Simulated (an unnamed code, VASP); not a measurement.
## Two plane-wave programs on TiAl

File POSCAR:

```
TiAl
1.0
    2.8672622327      0.0000000000      0.0000000000
   -1.4336311163      2.4334594942      0.0000000000
    0.0000000000      0.0000000000      4.6780830000
Ti Al
1 1
Direct
    0.0000000000      0.0000000000      0.0000000000
    0.3333333333      0.6666666667      0.5000000000
```

File INCAR.step1:

```
SYSTEM = TiAl
PREC = Accurate ; ENCUT = 520
ISMEAR = 0 ; SIGMA = 0.15
LREAL = .FALSE. ; LASPH = .TRUE.
NELM = 60 ; NBANDS = 14
GGA = PE ; ALGO = Normal
EDIFF = 1E-4 ; LWAVE = .TRUE.
LCHARG = .FALSE.
```

The input INCAR.step2:

```
SYSTEM = TiAl
PREC = Accurate ; ENCUT = 520
EDIFF = 1E-6 ; ISMEAR = 0
SIGMA = 0.15 ; LREAL = .FALSE.
LASPH = .TRUE. ; NELM = 60
ALGO = Normal ; ISIF = 2
LWAVE = .FALSE. ; LCHARG = .FALSE.
METAGGA = R2SCAN ; LMIXTAU = .TRUE.
NBANDS = 14 ; ISTART = 1
```

Contents of KPOINTS:

```
Automatic mesh
0
G
  18 18 10
  0 0 0
```

Input for the unnamed code:

```yaml
crystal:
  lattice:
    - [2.8672622327, 0.0, 0.0]
    - [-1.4336311163, 2.4334594942, 0.0]
    - [0.0, 0.0, 4.678083]
  atoms:
    - { symbol: Ti, position: [0.0, 0.0, 0.0] }
    - { symbol: Al, position: [0.3333333333, 0.6666666667, 0.5] }
basis:
  ecutwfc: 500
kpoints:
  mp_grid: { grid: [18, 18, 10] }
hamiltonian:
  xc: r2scan
scf:
  occupations: { method: gaussian, width: 0.15 }
output:
  forces: true
  stress: true
  eigenvalues: true
```

Change from the starting cell: strain -0.0200 x Voigt [0, 1, 0, 0, 0, 0], atoms carried along.

Alike in both runs: task single point; functional r2SCAN; k mesh 18 × 18 × 10; occupations gaussian, width 0.15 eV; no spin polarisation.

```csv
,VASP,unnamed code
version,VASP 6.6.1,unnamed code
potentials or method,"VASP PAW PBE potentials, release 64 (Ti_sv, Al)","scalar-relativistic, plane waves, PAW"
plane-wave cutoff (eV),520,500
valence electrons in the cell,15,15
```

|  | VASP | unnamed code | unnamed code less VASP |
| --- | --- | --- | --- |
| gap on the k mesh at the Fermi level (eV) | none | none | - |
| pressure (GPa) | 1.2 | 1.1 | -0.10 |
| traceless stress, the component that is largest in VASP (GPa) | -2.08 | -2.09 | -0.009 |
| rms of the force components (eV/Å) | 0.042 | 0.042 | +0.0001 |

VASP's potentials were made for PBE, not for r2SCAN. Atom by atom the forces differ by 0.000 eV/Å (rms over components). A gap of «none» marks a metal or a gap that the smearing closes.

Time and hardware:

|  | unnamed code | VASP |
| --- | --- | --- |
| wall time | 76 s | not given |
| run on | 1 thread | 1 core |
| processor | Intel Xeon at 2.5 GHz (Skylake/Cascade Lake) | Intel Xeon 8259CL |
| launch command | `dft run input.yaml --threads 1 --pin off --max-ram 2560MiB --backend cpu --events-out ev --progress --plain --runs-dir out` | `mpirun -np 1 vasp_std > vasp.out` |

Each run was timed once on a host shared with other jobs, which can slow it. A time includes anything else that the run computed. The unnamed code was a development build. These times show the scale of the cost.
